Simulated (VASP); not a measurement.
# Cl2 in VASP: single point with PBEsol

Aim: the single point of Cl2 with PBEsol.

All numbers are computed with VASP 6.6.1; they aren't measurements. Logs are shortened: lines on timing, memory, paths and dates and some standing lists are left out, and cuts for length are marked.

### 1 The cell of the first run

The cell holds a molecule in a box, 2 atoms: a = 12.000 Å, b = 12.200 Å, c = 12.400 Å, α = 90.00°, β = 90.00°, γ = 90.00°.

### 2 Single point, PBEsol

File POSCAR:

```
Cl
1.0
   12.0000000000      0.0000000000      0.0000000000
    0.0000000000     12.2000000000      0.0000000000
    0.0000000000      0.0000000000     12.4000000000
Cl
2
Direct
    0.5000000000      0.5000000000      0.4198128793
    0.5000000000      0.5000000000      0.5801871207
```

File INCAR.step1:

```
SYSTEM = Cl
PREC = Accurate
ENCUT = 400
EDIFF = 1E-6
ISMEAR = 0
SIGMA = 0.01
LREAL = .False.
LASPH = .True.
NELM = 120
ALGO = Normal
ISIF = 2
LWAVE = .False.
LCHARG = .True.
GGA = PS
NBANDS = 14
GGA_COMPAT = .False.
NEDOS = 2001
LORBIT = 11
NELMDL = -8
```

File INCAR.step2:

```
SYSTEM = Cl
PREC = Accurate
ENCUT = 400
EDIFF = 1E-6
ISMEAR = 0
SIGMA = 0.01
LREAL = .False.
LASPH = .True.
NELM = 120
ALGO = Normal
ISIF = 2
LWAVE = .False.
LCHARG = .False.
GGA = PS
LORBIT = 10
NBANDS = 14
NEDOS = 2001
ICHARG = 11
GGA_COMPAT = .False.
NELMDL = -8
```

File KPOINTS:

```
regular mesh
0
Gamma
  1 1 1
  0 0 0
```

Potentials or basis: VASP PAW PBE potentials, release 64 (Cl).

Run with:

```bash
cat potpaw_PBE.64/Cl/POTCAR > POTCAR
cp INCAR.step1 INCAR
mpirun -np 1 vasp_std > vasp.out
cp INCAR.step2 INCAR
mpirun -np 1 vasp_std > vasp.out
```

OUTCAR:

```text
SYSTEM = Cl
   PREC = Accurate
   ENCUT = 400
   EDIFF = 1E-6
   ISMEAR = 0
   LREAL = .False.
   LASPH = .True.
   NELM = 120
   ISIF = 2
   GGA = PS
   LORBIT = 10
   ICHARG = 11
   NELMDL = -8

 ion  position               nearest neighbor table
   1  0.500  0.500  0.420-   2 1.99
   2  0.500  0.500  0.580-   1 1.99

  LATTYP: Found a simple orthorhombic cell.
 ALAT       =    12.0000000000
 B/A-ratio  =     1.0166666667
 C/A-ratio  =     1.0333333333

  Lattice vectors:

 A1 = (  12.0000000000,   0.0000000000,   0.0000000000)
 A2 = (   0.0000000000,  12.2000000000,   0.0000000000)
 A3 = (   0.0000000000,   0.0000000000,  12.4000000000)

Analysis of symmetry for initial positions (statically):
=====================================================================
 Subroutine PRICEL returns:
 Original cell was already a primitive cell.

 Routine SETGRP: Setting up the symmetry group for a
 simple orthorhombic supercell.

 Subroutine GETGRP returns: Found  8 space group operations
 (whereof  8 operations were pure point group operations)
 out of a pool of  8 trial point group operations.

The static configuration has the point symmetry D_2h.

Analysis of symmetry for dynamics (positions and initial velocities):
=====================================================================
 Subroutine PRICEL returns:
 Original cell was already a primitive cell.

 Routine SETGRP: Setting up the symmetry group for a
 simple orthorhombic supercell.

 Subroutine GETGRP returns: Found  8 space group operations
 (whereof  8 operations were pure point group operations)
 out of a pool of  8 trial point group operations.

The dynamic configuration has the point symmetry D_2h.

 Subroutine INISYM returns: Found  8 space group operations
 (whereof  8 operations are pure point group operations),
 and found     1 'primitive' translations

----------------------------------------------------------------------------------------

                                     Primitive cell

  volume of cell :    1815.3600

  direct lattice vectors                    reciprocal lattice vectors
    12.000000000  0.000000000  0.000000000     0.083333333  0.000000000  0.000000000
     0.000000000 12.200000000  0.000000000     0.000000000  0.081967213  0.000000000
     0.000000000  0.000000000 12.400000000     0.000000000  0.000000000  0.080645161

  length of vectors
    12.000000000 12.200000000 12.400000000     0.083333333  0.081967213  0.080645161

  position of ions in fractional coordinates (direct lattice)
     0.500000000  0.500000000  0.419812879
     0.500000000  0.500000000  0.580187121

  ion indices of the primitive-cell ions
   primitive index   ion index
                 1           1
                 2           2

----------------------------------------------------------------------------------------

 KPOINTS: regular mesh

Automatic generation of k-mesh.
 Grid dimensions read from file:
 generate k-points for:    1    1    1

 Generating k-lattice:

  Cartesian coordinates                     Fractional coordinates (reciprocal lattice)
     0.083333333  0.000000000  0.000000000     1.000000000  0.000000000  0.000000000
     0.000000000  0.081967213  0.000000000     0.000000000  1.000000000  0.000000000
     0.000000000  0.000000000  0.080645161     0.000000000  0.000000000  1.000000000

  Length of vectors
     0.083333333  0.081967213  0.080645161

  Shift w.r.t. Gamma in fractional coordinates (k-lattice)
     0.000000000  0.000000000  0.000000000

 Subroutine IBZKPT returns following result:
 ===========================================

 Found      1 irreducible k-points:

 Following reciprocal coordinates:
            Coordinates               Weight
  0.000000  0.000000  0.000000      1.000000
   k-points           NKPTS =      1   k-points in BZ     NKDIM =      1   number of bands    NBANDS=     14
   number of dos      NEDOS =   2001   number of ions     NIONS =      2
   total plane-waves  NPLWV = 537600
   dimension x,y,z NGX =    80 NGY =   80 NGZ =   84
   dimension x,y,z NGXF=   160 NGYF=  160 NGZF=  168
   ions per type =               2
   NGX,Y,Z   is equivalent  to a cutoff of  11.08, 10.90, 11.26 a.u.
   NGXF,Y,Z  is equivalent  to a cutoff of  22.17, 21.80, 22.52 a.u.
 SYSTEM =  Cl
   PREC   = accura    normal or accurate (medium, high low for compatibility)
   ISTART =      0    job   : 0-new  1-cont  2-samecut
   ICHARG =     11    charge: 1-file 2-atom 10-const
   ISPIN  =      1    spin polarized calculation?
   LNONCOLLINEAR =      F non collinear calculations
   LSORBIT =      F    spin-orbit coupling
   LASPH  =      T    aspherical Exc in radial PAW
   ENCUT  =  400.0 eV  29.40 Ry    5.42 a.u.  19.57 19.90 20.22*2*pi/ulx,y,z
   NELM   =    120;   NELMIN=  2; NELMDL= -8     # of ELM steps
   EDIFF  = 0.1E-05   stopping-criterion for ELM
   LREAL  =      F    real-space projection
   EDIFFG = 0.1E-04   stopping-criterion for IOM
   NSW    =      0    number of steps for IOM
   IBRION =     -1    ionic relax: 0-MD 1-quasi-New 2-CG
   NFREE  =      0    steps in history (QN), initial steepest desc. (CG)
   ISIF   =      2    stress and relaxation
   ISYM   =      2    0-nonsym 1-usesym 2-fastsym
   POTIM  = 0.5000    time-step for ionic-motion
   TEBEG  =    0.0;   TEEND  =   0.0 temperature during run
   PSTRESS=    0.0 pullay stress
   NELECT =      14.0000    total number of electrons
   NUPDOWN=      -1.0000    fix difference up-down
   EMIN   =  10.00;   EMAX   =-10.00  energy-range for DOS
   EFERMI =   0.00;   METHOD = LEGACY
   ISMEAR =     0;   SIGMA  =   0.01  broadening in eV -4-tet -1-fermi 0-gaus
   EFERMI_NEDOS =   21; number of points for ismear=-14 and -15
   IALGO  =     38    algorithm
   IMIX   =      4    mixing-type and parameters
     AMIX     =   0.40;   BMIX     =  1.00
     AMIX_MAG =   1.60;   BMIX_MAG =  1.00
  volume/ion in A,a.u.               =     907.68      6125.33
  Fermi-wavevector in a.u.,A,eV,Ry     =   0.323442  0.611217  1.423371  0.104615
  Thomas-Fermi vector in A             =   1.212697
   LORBIT       =     10    0 simple, 1 ext, 2 COOP (PROOUT), +10 PAW based schemes
   GGA     = PS    functional components
   LHFCALC =     F    Hartree Fock is set to
   AEXX    =    0.0000 exact exchange contribution
   IVDW    =     0    specifies the selected vdW correction
   LEPSILON=     F    determine dielectric tensor
   LRPA    =     F    only Hartree local field effects (RPA)
 non-spin polarized calculation
 Gauss-broadening in eV      SIGMA  =   0.01
  energy-cutoff  :      400.00
  volume of cell :     1815.36
 maximum number of plane-waves:     32949
 NGX is ok and might be reduce to    80

 number of electron      13.9999990 magnetization

 Free energy of the ion-electron system (eV)
  ---------------------------------------------------
  ext. energy  EPLUGINS =         0.00000000
  ---------------------------------------------------
  free energy    TOTEN  =        -3.84568737 eV

  energy without entropy =       -3.84568737  energy(sigma->0) =       -3.84568737

 E-fermi :  -7.0020     XC(G=0):  -0.5209

 val. band max:       -7.0526454379   @ k =   0.0000   0.0000   0.0000
 cond. band min:      -3.9888815777   @ k =   0.0000   0.0000   0.0000
 fundamental gap:      3.0637638603
 Fermi energy:        -7.0019831980

 k-point     1 :       0.0000    0.0000    0.0000
  band No.  band energies     occupation
      1     -23.3397      2.00000
      2     -19.0145      2.00000
      3     -11.7755      2.00000
      4      -9.7678      2.00000
      5      -9.7678      2.00000
      6      -7.0526      2.00000
      7      -7.0526      2.00000
      8      -3.9889      0.00000
      9      -0.2712      0.00000
     10       0.6879      0.00000
     11       0.7875      0.00000
     12       0.8345      0.00000
     13       0.8609      0.00000
     14       0.9459      0.00000

------------------------ aborting loop because EDIFF is reached ----------------------------------------

  FORCE on cell =-STRESS in cart. coord.  units (eV):
  Direction    XX          YY          ZZ          XY          YZ          ZX
  --------------------------------------------------------------------------------------
  -------------------------------------------------------------------------------------
  Total       -0.0179969     -0.0174008     -0.3562737     -0.0000000      0.0000000      0.0000000
  in kB       -0.0158835     -0.0153574     -0.3144355     -0.0000000      0.0000000      0.0000000
  external PRESSURE =      -0.1152255 kB  Pullay stress =       0.0000000 kB

 VOLUME and BASIS-vectors are now :
 -----------------------------------------------------------------------------
  energy-cutoff  :      400.00
  volume of cell :     1815.36
      direct lattice vectors                 reciprocal lattice vectors
    12.000000000  0.000000000  0.000000000     0.083333333  0.000000000  0.000000000
     0.000000000 12.200000000  0.000000000     0.000000000  0.081967213  0.000000000
     0.000000000  0.000000000 12.400000000     0.000000000  0.000000000  0.080645161

 POSITION                                       TOTAL-FORCE (eV/Angst)
 -----------------------------------------------------------------------------------
      6.00000      6.10000      5.20568         0.000000      0.000000      0.167487
      6.00000      6.10000      7.19432         0.000000      0.000000     -0.167487
 -----------------------------------------------------------------------------------
    total drift:                                0.000000      0.000000      0.000000

  FREE ENERGIE OF THE ION-ELECTRON SYSTEM (eV)
  ---------------------------------------------------
  free  energy   TOTEN  =        -3.8456873730 eV

  energy  without entropy=       -3.8456873730  energy(sigma->0) =       -3.84568737

 total charge

# of ion       s       p       d       tot
------------------------------------------
    1        1.605   3.376   0.000   4.981
    2        1.605   3.376   0.000   4.981
--------------------------------------------------
tot          3.210   6.753   0.000   9.963
```

Run time: 3.7 min. Hardware: 1 thread of Intel Xeon 8481C, shared host; peak memory 0.87 GiB.

Results:

- Valence electrons inside the program's atomic spheres: Cl 4.98

Caveat: the PAW data sets were made with another functional, which shifts forces and pressure a little.
